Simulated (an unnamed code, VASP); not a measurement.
**Two plane-wave programs on CaC2**

```
Ca C
1.0
    -1.87892    1.87892    2.98187
     1.87892   -1.87892    2.98187
     1.87892    1.87892   -2.98187
Ca C
1 2
Direct
  0.00000 0.00000 0.00000
  0.59968 0.59968 0.00000
  0.40032 0.40032 0.00000
```

Change from the starting cell: strain +0.000 along x and y, -0.050 along z, atoms carried along.

Alike in both runs: task single point; functional LDA; k mesh 10 × 10 × 10; occupations gaussian, width 0.05 eV; no spin polarisation.

|  | VASP | unnamed code |
| --- | --- | --- |
| version | VASP 6.6.1 | unnamed code |
| potentials or method | VASP PAW LDA potentials, release 64 (Ca_sv, C) | scalar-relativistic, plane waves, PAW |
| plane-wave cutoff (eV) | 600 | 420 |
| valence electrons in the cell | 18 | 18 |

```tsv
	VASP	unnamed code	unnamed code less VASP
gap on the k mesh at the Fermi level (eV)	1.00	1.01	+0.017
least direct gap on the mesh (eV)	2.23	2.24	+0.013
pressure (GPa)	14.0	13.5	-0.51
traceless stress, the component that is largest in VASP (GPa)	26.58	26.01	-0.570
rms of the force components (eV/Å)	2.561	2.501	-0.0608
```

LDA's correlation is that of Perdew and Zunger in VASP and of Perdew and Wang (1992) in the unnamed code. Atom by atom the forces differ by 0.061 eV/Å (rms over components).
